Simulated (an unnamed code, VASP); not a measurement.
## One calculation of Mg, two programs

```
Mg
1.0
     3.14657    0.00000    0.00000
    -1.57329    2.72501    0.00000
     0.00000    0.00000    5.03869
Mg
2
Direct
  0.33333 0.66667 0.25000
  0.66667 0.33333 0.75000
```

Alike in both runs: task relaxation of cell and atoms; functional LDA; k mesh 15 × 15 × 8; occupations fermi-dirac, width 0.15 eV; no spin polarisation.

|  | VASP | unnamed code |
| --- | --- | --- |
| version | VASP 6.6.1 | unnamed code |
| potentials or method | VASP PAW LDA potentials, release 64 (Mg), cutoff 600 eV | scalar-relativistic, plane waves, PAW |
| valence electrons in the cell | 4 | 20 |

|  | VASP | unnamed code | unnamed code less VASP |
| --- | --- | --- | --- |
| gap on the k mesh at the Fermi level, each at its own relaxed structure (eV) | none | none | - |
| relaxed volume (Å³/atom) | 21.48 | 21.65 | +0.176 |
| relaxed cell length with the largest relative difference (Å) | 3.135 | 3.144 | +0.0086 |

LDA's correlation is that of Perdew and Zunger in VASP and of Perdew and Wang (1992) in the unnamed code. A gap of «none» marks a metal or a gap that the smearing closes. VASP's potentials hold 4 valence electrons a cell and the unnamed code's 20, so a difference there can come from the potentials and not from the codes.

Time and hardware:

- unnamed code: 4.8 s of wall time on 4 threads of an Arm Neoverse V1, started by `dft run input.yaml --threads 4 --pin off --max-ram 10240MiB --backend cpu --events-out ev --progress --plain --runs-dir out`.

Each run was timed once on a host shared with other jobs, which can slow it. The unnamed code's time covers its whole relaxation, of 4 steps. The unnamed code was a development build.
